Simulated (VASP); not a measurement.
# Al15CuN15 (a cell with a defect) in VASP: single point with LDA

Aim: the single point of Al15CuN15 (a cell with a defect) with LDA.

Everything below comes from runs of VASP 6.6.1. Logs are shortened: lines on timing, memory, paths and dates and some standing lists are left out, and cuts for length are marked.

**1. The cell of the first run**

The cell holds a defect, 31 atoms: a = 6.260 Å, b = 6.260 Å, c = 10.035 Å, α = 90.00°, β = 90.00°, γ = 120.00°.

**2. Single point, LDA**

File INCAR:

```
  ALGO = Normal
  EDIFF = 1E-6
  ENCUT = 520
  GGA_COMPAT = False
  ISIF = 2
  ISMEAR = -1
  LASPH = True
  LCHARG = False
  LREAL = Auto
  LWAVE = False
  NBANDS = 86
  NELECT = 130.0
  NELM = 120
  PREC = Accurate
  SIGMA = 0.01
```

File KPOINTS:

```
Automatic mesh
0
Gamma
  1 1 1
  0.25 0.25 0.25
```

File POSCAR:

```
Al15CuN15
1.0
    6.2595139128      0.0000000578      0.0000000000
   -3.1297570064      5.4208980350      0.0000000000
    0.0000000000      0.0000000000     10.0348065929
Al Cu N
15 1 15
Direct
    0.3292737961      0.1665991460      0.1966768931
    0.3339755122      0.1621593852      0.7552792168
    0.1601100423      0.3358190096      0.9938583253
    0.3323524218      0.6677680974      0.2505067549
    0.1459454731      0.7926504963      0.5101507925
    0.3358922595      0.6603588894      0.7514774553
    0.1591597521      0.8220981751      0.9974004894
    0.8281583104      0.1635111428      0.2503981134
    0.7052469484      0.3510123988      0.5102141794
    0.8356906693      0.1600640631      0.7516558765
    0.6739704650      0.3368969680      0.9976225997
    0.8284254062      0.6673870375      0.2499133694
    0.6608635890      0.8357285281      0.5022821948
    0.8295470179      0.6667933777      0.7524830588
    0.6637012188      0.8321263038      1.0013571568
    0.1543236419      0.3429614417      0.5117348744
    0.1614403552      0.3346458593      0.1873917224
    0.3316121840      0.1645361143      0.9507161490
    0.1714003686      0.3243265418      0.7054107811
    0.3399037876      0.6890480773      0.4351821109
    0.1597205929      0.8265765145      0.1893789558
    0.3317853592      0.6686238675      0.9402399913
    0.1674453704      0.8285391212      0.6932049933
    0.8079783821      0.1566220692      0.4350698252
    0.6690968447      0.3357992840      0.1895125935
    0.8270944044      0.1640016167      0.9403377597
    0.6677312719      0.3288675260      0.6931651703
    0.8283339273      0.6680207010      0.4409883255
    0.6647935207      0.8307808440      0.1892270932
    0.8289079469      0.6671125812      0.9397075397
    0.6665872891      0.8295131198      0.6909785267
```

Potentials or basis: VASP PAW LDA potentials, release 64 (Al, Cu, N).

Launch:

```console
$ cat potpaw_LDA.64/Al/POTCAR potpaw_LDA.64/Cu/POTCAR potpaw_LDA.64/N/POTCAR > POTCAR
$ mpirun -np 1 vasp_std > vasp.out
```

OUTCAR:

```text
EDIFF = 1E-6
   ENCUT = 520
   ISIF = 2
   ISMEAR = -1
   LASPH = True
   LREAL = Auto
   NELECT = 130.0
   NELM = 120
   PREC = Accurate

 ion  position               nearest neighbor table
   1  0.329  0.167  0.197-  17 1.82  25 1.84  21 1.84  18 2.47  11 2.74   7 2.74   3 2.74   8 3.17
                             4 3.17  12 3.17  12 3.18   4 3.18   8 3.18
   2  0.334  0.162  0.755-  19 1.83  23 1.91  27 1.91  18 1.96   3 3.05   7 3.05  11 3.05  10 3.11
                             6 3.11  14 3.13  14 3.13   6 3.15  10 3.15   5 3.17   9 3.18
   3  0.160  0.336  0.994-  22 1.88  26 1.88  18 1.91  17 1.94   1 2.74  10 3.00   6 3.00   2 3.05
                            11 3.05   7 3.05  15 3.13  15 3.13   8 3.14   4 3.14   7 3.21  11 3.21
   4  0.332  0.668  0.251-  20 1.86  21 1.90  29 1.90  17 1.91  15 3.08  13 3.09   7 3.10   8 3.10
                            12 3.11   5 3.11   3 3.14  12 3.15   8 3.16   1 3.17   1 3.18
   5  0.146  0.793  0.510-  20 1.80  23 1.85  28 1.87   9 2.76  16 2.84  14 2.98   6 2.99  13 3.10
                             4 3.11  12 3.13   2 3.17  13 3.18
   6  0.336  0.660  0.751-  19 1.88  31 1.89  22 1.90  23 1.92  16 2.96   5 2.99   3 3.00  13 3.06
                            14 3.07  15 3.07   7 3.08   2 3.11  10 3.13  10 3.13   2 3.15  14 3.19
   7  0.159  0.822  0.997-  22 1.86  30 1.88  18 1.91  21 1.93   1 2.74  11 3.04  14 3.04   3 3.05
                             2 3.05   6 3.08   4 3.10  12 3.10  15 3.13  15 3.13   3 3.21  11 3.22
   8  0.828  0.164  0.250-  24 1.86  25 1.90  29 1.91  17 1.91  15 3.08  13 3.09  11 3.10   4 3.10
                            12 3.11   9 3.11   3 3.14  12 3.15   4 3.16   1 3.17   1 3.18
   9  0.705  0.351  0.510-  24 1.80  27 1.85  28 1.87   5 2.76  16 2.84  14 2.98  10 2.99  13 3.10
                             8 3.11  12 3.13   2 3.18  13 3.18
  10  0.836  0.160  0.752-  19 1.88  31 1.89  26 1.89  27 1.92  16 2.97   9 2.99   3 3.00  13 3.06
                            14 3.07  15 3.07  11 3.08   2 3.11   6 3.13   6 3.13   2 3.15  14 3.19
  11  0.674  0.337  0.998-  26 1.86  30 1.88  18 1.91  25 1.93   1 2.74   7 3.04  14 3.04   3 3.05
                             2 3.05  10 3.08   8 3.10  12 3.10  15 3.13  15 3.13   3 3.21   7 3.22
  12  0.828  0.667  0.250-  29 1.87  21 1.90  25 1.90  28 1.92  15 3.07  11 3.10   7 3.10   8 3.11
                             4 3.11  13 3.12   9 3.13   5 3.13   4 3.15   8 3.15   1 3.17   1 3.18
  13  0.661  0.836  0.502-  24 1.87  20 1.87  31 1.89  28 1.92  10 3.06   6 3.06   8 3.09   4 3.09
                             9 3.10   5 3.10  14 3.11  12 3.12   5 3.18   9 3.18
  14  0.830  0.667  0.752-  31 1.87  30 1.88  23 1.93  27 1.93   9 2.98   5 2.98   7 3.04  11 3.04
                            10 3.07   6 3.07  15 3.08  13 3.11   2 3.13   2 3.13   6 3.19  10 3.19
  15  0.664  0.832  0.001-  29 1.89  30 1.89  26 1.90  22 1.90  12 3.07  10 3.07   6 3.07  14 3.08
                             8 3.08   4 3.08   7 3.13  11 3.13   3 3.13   3 3.13  11 3.13   7 3.13
  16  0.154  0.343  0.512-  19 1.95  20 2.03  24 2.03   9 2.84   5 2.84   6 2.96  10 2.97
  17  0.161  0.335  0.187-   1 1.82   4 1.91   8 1.91   3 1.94
  18  0.332  0.165  0.951-   3 1.91   7 1.91  11 1.91   2 1.96   1 2.47
  19  0.171  0.324  0.705-   2 1.83  10 1.88   6 1.88  16 1.95
  20  0.340  0.689  0.435-   5 1.80   4 1.86  13 1.87  16 2.03
  21  0.160  0.827  0.189-   1 1.84  12 1.90   4 1.90   7 1.93
  22  0.332  0.669  0.940-   7 1.86   3 1.88   6 1.90  15 1.90
  23  0.167  0.829  0.693-   5 1.85   2 1.91   6 1.92  14 1.93
  24  0.808  0.157  0.435-   9 1.80   8 1.86  13 1.87  16 2.03
  25  0.669  0.336  0.190-   1 1.84  12 1.90   8 1.90  11 1.93
  26  0.827  0.164  0.940-  11 1.86   3 1.88  10 1.89  15 1.90
[... 206 lines left out ...]
   GGA     = CA    functional components
   LHFCALC =     F    Hartree Fock is set to
   AEXX    =    0.0000 exact exchange contribution
   IVDW    =     0    specifies the selected vdW correction
   LEPSILON=     F    determine dielectric tensor
   LRPA    =     F    only Hartree local field effects (RPA)
 non-spin polarized calculation
  energy-cutoff  :      520.00
  volume of cell :      340.50
 maximum number of plane-waves:      9148
 NGX is ok and might be reduce to    48

 number of electron     129.9999991 magnetization

 Free energy of the ion-electron system (eV)
  ---------------------------------------------------
  ext. energy  EPLUGINS =         0.00000000
  ---------------------------------------------------
  free energy    TOTEN  =      -255.15910568 eV

  energy without entropy =     -255.15910568  energy(sigma->0) =     -255.15910568

 E-fermi :   6.8755     XC(G=0): -11.0233

 val. band max:        6.6098159853   @ k =   0.5000   0.2500   0.2500
 cond. band min:       7.5513212651   @ k =   0.2500   0.2500   0.2500
 fundamental gap:      0.9415052797
 Fermi energy:         6.8754620821

 k-point     1 :       0.2500    0.2500    0.2500
  band No.  band energies     occupation
      1      -8.9632      2.00000
      2      -8.6244      2.00000
      3      -8.3550      2.00000
      4      -8.1969      2.00000
      5      -8.0553      2.00000
      6      -7.8830      2.00000
[... 469 lines left out ...]
     76      11.9971      0.00000
     77      12.1698      0.00000
 [bands above 77 left out]

------------------------ aborting loop because EDIFF is reached ----------------------------------------

  FORCE on cell =-STRESS in cart. coord.  units (eV):
  Direction    XX          YY          ZZ          XY          YZ          ZX
  --------------------------------------------------------------------------------------
  -------------------------------------------------------------------------------------
  Total      -22.5757845    -21.7816286    -12.1494108      0.7321342     -1.0274881      1.7714676
  in kB     -106.2264277   -102.4896655    -57.1669396      3.4449302     -4.8346668      8.3353328
  external PRESSURE =     -88.6276776 kB  Pullay stress =       0.0000000 kB

 VOLUME and BASIS-vectors are now :
 -----------------------------------------------------------------------------
  energy-cutoff  :      520.00
  volume of cell :      340.50
      direct lattice vectors                 reciprocal lattice vectors
     6.259513913  0.000000058  0.000000000     0.159756813  0.092235641  0.000000000
    -3.129757006  5.420898035  0.000000000    -0.000000002  0.184471279  0.000000000
     0.000000000  0.000000000 10.034806593     0.000000000  0.000000000  0.099653141

 POSITION                                       TOTAL-FORCE (eV/Angst)
 -----------------------------------------------------------------------------------
      1.53968      0.90312      1.97361         0.160163     -0.110169     -0.110155
      1.58300      0.87905      7.57908         0.117369     -0.053111      0.057651
     -0.04882      1.82044      9.97318        -0.135615      0.075622      0.004400
     -0.00959      3.61990      2.51379         0.081841     -0.065254     -0.004559
     -1.56726      4.29688      5.11926         0.026610     -0.159880      0.119269
      0.03576      3.57974      7.54093         0.119079     -0.092721      0.014004
[... 23 lines left out ...]
      3.10066      3.61635      9.42978         0.185082     -0.109803     -0.039489
      1.57634      4.49671      6.93384        -0.160500      0.095227     -0.079709
 -----------------------------------------------------------------------------------
    total drift:                                0.004152      0.002921      0.006822

  FREE ENERGIE OF THE ION-ELECTRON SYSTEM (eV)
  ---------------------------------------------------
  free  energy   TOTEN  =      -255.1591056784 eV

  energy  without entropy=     -255.1591056784  energy(sigma->0) =     -255.15910568
```

stdout:

```text
POSCAR found type information on POSCAR AlCuN
 POSCAR found :  3 types and      31 ions
 scaLAPACK will be used
 LDA part: xc-table for (Slater(with rela. corr.)+CA(PZ))
 , standard interpolation
 POSCAR, INCAR and KPOINTS ok, starting setup
 FFT: planning ... GRIDC
 FFT: planning ... GRID_SOFT
 FFT: planning ... GRID
 WAVECAR not read
 entering main loop
 the old and the new charge density differ
 old charge density:   131.00000 new  130.00000
    0.424E+01
```

Run time: 10 min. Hardware: 1 thread of Intel Xeon 8481C, shared host; peak memory 0.41 GiB.

Results:

| Property | Result |
| --- | --- |
| Free energy | -255.1591 eV |
| Largest force | 0.440 eV/Å |

Forces in eV/Å, atoms in the order of the input:
```
Al   0.160 -0.110 -0.110
Al   0.117 -0.053  0.058
Al  -0.136  0.076  0.004
Al   0.082 -0.065 -0.005
Al   0.027 -0.160  0.119
Al   0.119 -0.093  0.014
Al  -0.089  0.082  0.039
Al   0.114 -0.050  0.002
Al   0.132  0.034  0.132
Al   0.116 -0.048  0.000
Al  -0.121  0.038  0.012
Al   0.093 -0.055 -0.026
Al  -0.067  0.037  0.050
Al   0.100 -0.071  0.051
Al  -0.141  0.076 -0.003
Cu  -0.372  0.205  0.114
N   -0.215  0.115  0.008
N    0.183 -0.110  0.048
N   -0.220  0.146 -0.221
N    0.078 -0.308  0.035
N   -0.106  0.157 -0.130
N    0.190 -0.110 -0.002
N   -0.152  0.077  0.036
N    0.306  0.078  0.044
N   -0.186  0.046 -0.134
N    0.205 -0.097  0.004
N   -0.132  0.082  0.041
N    0.030  0.002 -0.056
N   -0.139  0.095 -0.005
N    0.185 -0.110 -0.039
N   -0.161  0.095 -0.080
```

Caveat: the k points lie up to 0.58 Å⁻¹ apart; the cell carries a net charge on a neutralising background, which shifts energy and pressure; the cell is charged against a uniform background, so pressure and absolute levels hang on convention.
